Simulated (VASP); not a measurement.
# SrCdSiS4 (Ama2) in VASP: single point with PBE

Aim: the single point of SrCdSiS4 with PBE.

All numbers are computed with VASP 6.6.1; they aren't measurements. Logs are shortened: lines on timing, memory, paths and dates and some standing lists are left out, and cuts for length are marked.

### Step 1. The cell of the first run

Symmetry: Ama2, No. 40, orthorhombic system. The conventional cell has a = 10.282 Å, b = 10.155 Å, c = 6.370 Å, α = 90.00°, β = 90.00°, γ = 90.00°. Sr (site symmetry 2) has 8 S at 3.01 to 3.16 Å and 2 Si at 3.85 Å within 4.0 Å. Within 3.4 Å of Cd (site symmetry m) lie 5 S at 2.47 to 3.38 Å and 1 Si at 3.11 Å. Si (site symmetry m) has 4 S at 2.12 to 2.16 Å within 2.8 Å. S (site symmetry 1) has 1 Si at 2.15 Å and 1 Cd at 2.60 Å within 2.8 Å. S (site symmetry m) has 1 Si at 2.16 Å and 1 Cd at 2.47 Å and 2 Sr at 3.01 Å within 3.1 Å. Within 2.8 Å of S (site symmetry m) lie 1 Si at 2.12 Å and 1 Cd at 2.64 Å.

### Step 2. Single point, PBE

The input, INCAR:

```
SYSTEM = SrCdSiS4
PREC = Accurate
ENCUT = 520
EDIFF = 1E-7
ISMEAR = -1
SIGMA = 0.02
LREAL = .False.
LASPH = .True.
NELM = 80
ALGO = Normal
ISIF = 2
LWAVE = .False.
LCHARG = .False.
GGA = PE
NBANDS = 63
```

The input, KPOINTS:

```
Automatic mesh
0
Gamma
  3 5 5
  0 0 0
```

The input, POSCAR:

```
SrCdSiS4
1.0
   10.2821000000      0.0000000000      0.0000000000
    0.0000000000      5.0775500000      3.1849500000
    0.0000000000     -5.0775500000      3.1849500000
Sr Cd Si S
2 2 2 8
Direct
    0.0000000000      0.0018057550      0.0018057550
    0.5000000000      0.0018057550      0.0018057550
    0.7500000000      0.2740236527      0.6088187190
    0.2500000000      0.6088187190      0.2740236527
    0.7500000000      0.7065911703      0.2712236976
    0.2500000000      0.2712236976      0.7065911703
    0.4180532017      0.4642874547      0.9132238232
    0.5819467983      0.9132238232      0.4642874547
    0.0819467983      0.4642874547      0.9132238232
    0.9180532017      0.9132238232      0.4642874547
    0.7500000000      0.7130085423      0.9136826943
    0.2500000000      0.9136826943      0.7130085423
    0.7500000000      0.3255530290      0.1928044289
    0.2500000000      0.1928044289      0.3255530290
```

Potentials or basis: VASP PAW PBE potentials, release 64 (Sr_sv, Cd, Si, S).

Command:

```console
$ cat potpaw_PBE.64/Sr_sv/POTCAR potpaw_PBE.64/Cd/POTCAR potpaw_PBE.64/Si/POTCAR potpaw_PBE.64/S/POTCAR > POTCAR
$ mpirun -np 1 vasp_std > vasp.out
```

OUTCAR:

```text
SYSTEM = SrCdSiS4
   PREC = Accurate
   ENCUT = 520
   EDIFF = 1E-7
   ISMEAR = -1
   LREAL = .False.
   LASPH = .True.
   NELM = 80
   ISIF = 2
   GGA = PE

 ion  position               nearest neighbor table
   1  0.000  0.002  0.002-  11 3.01  12 3.01  13 3.12  14 3.12  10 3.14   9 3.14   9 3.16  10 3.16
                             5 3.85   6 3.85   4 4.16   3 4.16   3 4.26   4 4.26
   2  0.500  0.002  0.002-  11 3.01  12 3.01  13 3.12  14 3.12   8 3.14   7 3.14   7 3.16   8 3.16
                             5 3.85   6 3.85   4 4.16   3 4.16   3 4.26   4 4.26
   3  0.750  0.274  0.609-  11 2.47  10 2.60   8 2.60  13 2.64   5 3.11   2 4.16   1 4.16   2 4.26
                             1 4.26
   4  0.250  0.609  0.274-  12 2.47   9 2.60   7 2.60  14 2.64   6 3.11   1 4.16   2 4.16   2 4.26
                             1 4.26
   5  0.750  0.707  0.271-  13 2.12  10 2.15   8 2.15  11 2.16   3 3.11   1 3.85   2 3.85
   6  0.250  0.271  0.707-  14 2.12   9 2.15   7 2.15  12 2.16   4 3.11   1 3.85   2 3.85
   7  0.418  0.464  0.913-   6 2.15   4 2.60   2 3.14   2 3.16
   8  0.582  0.913  0.464-   5 2.15   3 2.60   2 3.14   2 3.16
   9  0.082  0.464  0.913-   6 2.15   4 2.60   1 3.14   1 3.16
  10  0.918  0.913  0.464-   5 2.15   3 2.60   1 3.14   1 3.16
  11  0.750  0.713  0.914-   5 2.16   3 2.47   1 3.01   2 3.01
  12  0.250  0.914  0.713-   6 2.16   4 2.47   1 3.01   2 3.01
  13  0.750  0.326  0.193-   5 2.12   3 2.64   1 3.12   2 3.12
  14  0.250  0.193  0.326-   6 2.12   4 2.64   1 3.12   2 3.12

  LATTYP: Found a base centered orthorhombic cell.
 ALAT       =     6.3699000000
 B/A-ratio  =     1.5942322485
 C/A-ratio  =     1.6141697672

  Lattice vectors:

 A1 = (   0.0000000000,   5.0775500000,   3.1849500000)
 A2 = (   0.0000000000,  -5.0775500000,   3.1849500000)
 A3 = (  10.2821000000,   0.0000000000,   0.0000000000)

Analysis of symmetry for initial positions (statically):
=====================================================================
 Subroutine PRICEL returns:
 Original cell was already a primitive cell.

 Routine SETGRP: Setting up the symmetry group for a
 base centered orthorhombic supercell.

 Subroutine GETGRP returns: Found  4 space group operations
 (whereof  2 operations were pure point group operations)
 out of a pool of  8 trial point group operations.

The static configuration has the point symmetry C_2 .
 The point group associated with its full space group is C_2v.

Analysis of symmetry for dynamics (positions and initial velocities):
=====================================================================
 Subroutine PRICEL returns:
 Original cell was already a primitive cell.

 Routine SETGRP: Setting up the symmetry group for a
 base centered orthorhombic supercell.

 Subroutine GETGRP returns: Found  4 space group operations
 (whereof  2 operations were pure point group operations)
 out of a pool of  8 trial point group operations.

The dynamic configuration has the point symmetry C_2 .
 The point group associated with its full space group is C_2v.

 Subroutine INISYM returns: Found  4 space group operations
 (whereof  2 operations are pure point group operations),
 and found     1 'primitive' translations

----------------------------------------------------------------------------------------

                                     Primitive cell

  volume of cell :     332.5590

  direct lattice vectors                    reciprocal lattice vectors
    10.282100000  0.000000000  0.000000000     0.097256397  0.000000000  0.000000000
     0.000000000  5.077550000  3.184950000     0.000000000  0.098472689  0.156988336
     0.000000000 -5.077550000  3.184950000     0.000000000 -0.098472689  0.156988336

  length of vectors
    10.282100000  5.993781820  5.993781820     0.097256397  0.185316508  0.185316508

  position of ions in fractional coordinates (direct lattice)
     0.000000000  0.001805755  0.001805755
     0.500000000  0.001805755  0.001805755
     0.750000000  0.274023653  0.608818719
     0.250000000  0.608818719  0.274023653
     0.750000000  0.706591170  0.271223698
     0.250000000  0.271223698  0.706591170
     0.418053202  0.464287455  0.913223823
     0.581946798  0.913223823  0.464287455
[... 36 lines left out ...]
     0.000000000  0.019694538  0.031397667     0.000000000  0.200000000  0.000000000
     0.000000000 -0.019694538  0.031397667     0.000000000  0.000000000  0.200000000

  Length of vectors
     0.032418799  0.037063302  0.037063302

  Shift w.r.t. Gamma in fractional coordinates (k-lattice)
     0.000000000  0.000000000  0.000000000

 Subroutine IBZKPT returns following result:
 ===========================================

 Found     18 irreducible k-points:

 Following reciprocal coordinates:
            Coordinates               Weight
  0.000000  0.000000  0.000000      1.000000
  0.333333  0.000000  0.000000      2.000000
  0.000000  0.200000  0.000000      4.000000
  0.333333  0.200000  0.000000      8.000000
  0.000000  0.400000 -0.000000      4.000000
  0.333333  0.400000 -0.000000      8.000000
[... 10 lines left out ...]
  0.000000 -0.400000  0.400000      2.000000
  0.333333 -0.400000  0.400000      4.000000
   k-points           NKPTS =     18   k-points in BZ     NKDIM =     18   number of bands    NBANDS=     63
   number of dos      NEDOS =    301   number of ions     NIONS =     14
   total plane-waves  NPLWV = 184320
   dimension x,y,z NGX =    80 NGY =   48 NGZ =   48
   dimension x,y,z NGXF=   160 NGYF=   96 NGZF=   96
   ions per type =               2   2   2   8
   NGX,Y,Z   is equivalent  to a cutoff of  12.93, 13.31, 13.31 a.u.
   NGXF,Y,Z  is equivalent  to a cutoff of  25.87, 26.63, 26.63 a.u.
 SYSTEM =  SrCdSiS4
   PREC   = accura    normal or accurate (medium, high low for compatibility)
   ISTART =      0    job   : 0-new  1-cont  2-samecut
   ICHARG =      2    charge: 1-file 2-atom 10-const
   ISPIN  =      1    spin polarized calculation?
   LNONCOLLINEAR =      F non collinear calculations
   LSORBIT =      F    spin-orbit coupling
   LASPH  =      T    aspherical Exc in radial PAW
   ENCUT  =  520.0 eV  38.22 Ry    6.18 a.u.  19.12 11.14 11.14*2*pi/ulx,y,z
   NELM   =     80;   NELMIN=  2; NELMDL= -5     # of ELM steps
   EDIFF  = 0.1E-06   stopping-criterion for ELM
   LREAL  =      F    real-space projection
   EDIFFG = 0.1E-05   stopping-criterion for IOM
   NSW    =      0    number of steps for IOM
   IBRION =     -1    ionic relax: 0-MD 1-quasi-New 2-CG
   NFREE  =      0    steps in history (QN), initial steepest desc. (CG)
   ISIF   =      2    stress and relaxation
   ISYM   =      2    0-nonsym 1-usesym 2-fastsym
   POTIM  = 0.5000    time-step for ionic-motion
   TEBEG  =    0.0;   TEEND  =   0.0 temperature during run
   PSTRESS=    0.0 pullay stress
   NELECT =     100.0000    total number of electrons
   NUPDOWN=      -1.0000    fix difference up-down
   EMIN   =  10.00;   EMAX   =-10.00  energy-range for DOS
   EFERMI =   0.00;   METHOD = LEGACY
   ISMEAR =    -1;   SIGMA  =   0.02  broadening in eV -4-tet -1-fermi 0-gaus
   EFERMI_NEDOS =   21; number of points for ismear=-14 and -15
   IALGO  =     38    algorithm
   IMIX   =      4    mixing-type and parameters
     AMIX     =   0.40;   BMIX     =  1.00
     AMIX_MAG =   1.60;   BMIX_MAG =  1.00
  volume/ion in A,a.u.               =      23.75       160.30
  Fermi-wavevector in a.u.,A,eV,Ry     =   1.096778  2.072609 16.366738  1.202921
  Thomas-Fermi vector in A             =   2.233126
   LORBIT       =      0    0 simple, 1 ext, 2 COOP (PROOUT), +10 PAW based schemes
   GGA     = PE    functional components
   LHFCALC =     F    Hartree Fock is set to
   AEXX    =    0.0000 exact exchange contribution
   IVDW    =     0    specifies the selected vdW correction
   LEPSILON=     F    determine dielectric tensor
   LRPA    =     F    only Hartree local field effects (RPA)
 non-spin polarized calculation
  energy-cutoff  :      520.00
  volume of cell :      332.56
 maximum number of plane-waves:      8974
 NGX is ok and might be reduce to    80

 number of electron     100.0000000 magnetization

 number of electron      99.9999993 magnetization

 Free energy of the ion-electron system (eV)
  ---------------------------------------------------
  ext. energy  EPLUGINS =         0.00000000
  ---------------------------------------------------
  free energy    TOTEN  =       -64.36546071 eV

  energy without entropy =      -64.36546071  energy(sigma->0) =      -64.36546071

 E-fermi :   2.8541     XC(G=0):  -9.0872

 val. band max:        2.4288825889   @ k =   0.0000  -0.4000   0.4000
 cond. band min:       5.3286089290   @ k =   0.0000   0.0000   0.0000
 fundamental gap:      2.8997263400
 Fermi energy:         2.8541040880

 k-point     1 :       0.0000    0.0000    0.0000
  band No.  band energies     occupation
      1     -31.4602      2.00000
      2     -31.4595      2.00000
      3     -13.6031      2.00000
      4     -13.5308      2.00000
      5     -13.5144      2.00000
      6     -13.4958      2.00000
[... 1159 lines left out ...]
     61       7.8757      0.00000
     62       7.9189      0.00000
 [bands above 62 left out]

------------------------ aborting loop because EDIFF is reached ----------------------------------------

  FORCE on cell =-STRESS in cart. coord.  units (eV):
  Direction    XX          YY          ZZ          XY          YZ          ZX
  --------------------------------------------------------------------------------------
  -------------------------------------------------------------------------------------
  Total        3.2049268      3.0477545      3.4287750      0.0000000      0.0000000      0.0000000
  in kB       15.4404536     14.6832406     16.5188921      0.0000000      0.0000000      0.0000000
  external PRESSURE =      15.5475288 kB  Pullay stress =       0.0000000 kB

 VOLUME and BASIS-vectors are now :
 -----------------------------------------------------------------------------
  energy-cutoff  :      520.00
  volume of cell :      332.56
      direct lattice vectors                 reciprocal lattice vectors
    10.282100000  0.000000000  0.000000000     0.097256397  0.000000000  0.000000000
     0.000000000  5.077550000  3.184950000     0.000000000  0.098472689  0.156988336
     0.000000000 -5.077550000  3.184950000     0.000000000 -0.098472689  0.156988336

 POSITION                                       TOTAL-FORCE (eV/Angst)
 -----------------------------------------------------------------------------------
      0.00000      0.00000      0.01150         0.000000      0.000000      0.004536
      5.14105      0.00000      0.01150         0.000000      0.000000      0.004536
      7.71157     -1.69994      2.81181        -0.000000      0.000600      0.000643
      2.57052      1.69994      2.81181         0.000000     -0.000600      0.000643
      7.71157      2.21060      3.11429         0.000000     -0.006207      0.007309
      2.57052     -2.21060      3.11429         0.000000      0.006207      0.007309
      4.29846     -2.27950      4.38730        -0.007246      0.015110     -0.037894
      5.98364      2.27950      4.38730         0.007246     -0.015110     -0.037894
      0.84259     -2.27950      4.38730         0.007246      0.015110     -0.037894
      9.43951      2.27950      4.38730        -0.007246     -0.015110     -0.037894
      7.71157     -1.01893      5.18093         0.000000     -0.015834      0.039880
      2.57052      1.01893      5.18093        -0.000000      0.015834      0.039880
      7.71157      0.67404      1.65094         0.000000      0.046897      0.023420
      2.57052     -0.67404      1.65094         0.000000     -0.046897      0.023420
 -----------------------------------------------------------------------------------
    total drift:                               -0.000000      0.000001     -0.000027

  FREE ENERGIE OF THE ION-ELECTRON SYSTEM (eV)
  ---------------------------------------------------
  free  energy   TOTEN  =       -64.3654607111 eV

  energy  without entropy=      -64.3654607111  energy(sigma->0) =      -64.36546071
```

It took 9.4 min on 1 thread of Intel Xeon Platinum 8175M at 2.50GHz (Skylake/Cascade Lake), shared host; peak memory 0.66 GiB.

What came out:

```yaml
Free_energy: -64.3655 eV
Pressure: 1.6 GPa
Largest_force: 0.052 eV/Å
Band_gap_on_the_k_mesh: 2.90 eV (least direct gap 3.10 eV)
```

Forces on the atoms (eV/Å):
```
Sr   0.000  0.000  0.005
Sr   0.000  0.000  0.005
Cd   0.000  0.001  0.001
Cd   0.000 -0.001  0.001
Si   0.000 -0.006  0.007
Si   0.000  0.006  0.007
S   -0.007  0.015 -0.038
S    0.007 -0.015 -0.038
S    0.007  0.015 -0.038
S   -0.007 -0.015 -0.038
S    0.000 -0.016  0.040
S    0.000  0.016  0.040
S    0.000  0.047  0.023
S    0.000 -0.047  0.023
```

A k mesh can miss the band edges.
